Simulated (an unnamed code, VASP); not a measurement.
**Sn: VASP beside the unnamed code**

```
Sn
1.0
    -1.89114    1.89779    1.87320
     1.89711   -1.92154    1.90292
     1.88324    1.91364   -1.89694
Sn
1
Direct
  0.00000 0.00000 0.00000
```

Alike in both runs: task relaxation of cell and atoms; functional revPBE; k mesh 10 × 10 × 10; occupations fermi-dirac, width 0.05 eV; no spin polarisation.

|  | VASP | unnamed code |
| --- | --- | --- |
| version | VASP 6.6.1 | unnamed code |
| potentials or method | VASP PAW PBE potentials, release 64 (Sn_d) | unnamed-code PAW |
| plane-wave cutoff (eV) | 600 | 420 |
| valence electrons in the cell | 14 | 14 |

|  | VASP | unnamed code | unnamed code less VASP |
| --- | --- | --- | --- |
| gap on the k mesh at the Fermi level, each at its own relaxed structure (eV) | none | none | - |
| relaxed volume (Å³/atom) | 28.50 | 28.47 | -0.033 |
| relaxed length of the cell vector where the two differ most in proportion (Å) | 3.426 | 3.388 | -0.0380 |

VASP's potentials were made for PBE, not for revPBE. A gap of «none» marks a metal or a gap that the smearing closes.

Noted on the unnamed code's run: the plane-wave basis is chosen anew once the cell has moved, so the energies of steps on either side of that aren't comparable.

Run times:

|  | VASP | unnamed code |
| --- | --- | --- |
| wall time | not given | 70 s |
| run on | 1 core | 2 threads |
| processor | Intel Xeon 8259CL | Intel Xeon Platinum 8375C (Ice Lake) |
| launch command | `mpirun -np 1 vasp_std > vasp.out` | `dft run input.yaml --threads 2 --pin off --max-ram 5632MiB --backend cpu --events-out ev --progress --plain --runs-dir out` |

Each time is that of a single run on a host shared with other jobs, which can slow it. The unnamed code's time covers its whole relaxation, of 17 steps. The unnamed code was a development build.
